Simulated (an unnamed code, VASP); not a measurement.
# Two plane-wave programs on Y3SbO7

```
Y Sb O
1.0
     3.70981   -5.24857    0.00000
     3.70981    5.24857    0.00000
     0.00000    0.00000    7.45749
Y Sb O
6 2 14
Direct
  0.50000 0.50000 0.00000
  0.50000 0.50000 0.50000
  0.99986 0.46880 0.75000
  0.00014 0.53120 0.25000
  0.53120 0.00014 0.75000
  0.46880 0.99986 0.25000
  0.00000 0.00000 0.00000
  0.00000 0.00000 0.50000
  0.63739 0.36261 0.75000
  0.36261 0.63739 0.25000
  0.36997 0.63003 0.75000
  0.63003 0.36997 0.25000
  0.93197 0.06803 0.75000
  0.06803 0.93197 0.25000
  0.07173 0.32063 0.03001
  0.92827 0.67937 0.53001
  0.67937 0.92827 0.46999
  0.32063 0.07173 0.96999
  0.92827 0.67937 0.96999
  0.07173 0.32063 0.46999
  0.32063 0.07173 0.53001
  0.67937 0.92827 0.03001
```

Alike in both runs: task electric field gradients; functional LDA; k mesh 4 × 4 × 3; occupations fermi-dirac, width 0.02 eV; no spin polarisation.

|  | VASP | unnamed code |
| --- | --- | --- |
| version | VASP 6.6.1 | unnamed code |
| potentials or method | VASP PAW LDA potentials, release 64 (Y_sv, Sb_d_GW, O) | plane-wave PAW, scalar-relativistic |
| plane-wave cutoff (eV) | 520 | 420 |
| valence electrons in the cell | 180 | 180 |

The unnamed code gave:

```
gap on the k mesh at the Fermi level (eV)            : 3.07
rms of the force components (eV/Å)                   : 0.092
size of Vzz on the site where it differs most (V/Å²) : 127.6
```

Task: Which values does VASP return?

Result: gap on the k mesh at the Fermi level (eV): 3.08; rms of the force components (eV/Å): 0.109; size of Vzz on the site where it differs most (V/Å²): 114.9.

LDA's correlation is that of Perdew and Zunger in VASP and of Perdew and Wang (1992) in the unnamed code. Atom by atom the forces differ by 0.021 eV/Å (rms over components).

Spin-orbit coupling is off throughout.

How long it took:

|  | VASP | unnamed code |
| --- | --- | --- |
| wall time | not given | 30 s |
| run on | 1 core | 1 thread |
| processor | Intel Xeon Platinum 8259CL (Skylake/Cascade Lake) | AMD EPYC 9R14 (Zen 4) |
| launch command | `mpirun -np 1 vasp_std > vasp.out` | `dft run input.yaml --threads 1 --pin off --max-ram 2560MiB --backend cpu --events-out ev --progress --plain --runs-dir out` |

Each time is that of a single run on a shared host, so it is rough. A time includes anything else that the run computed. The unnamed code was a development build. These times show the scale of the cost.
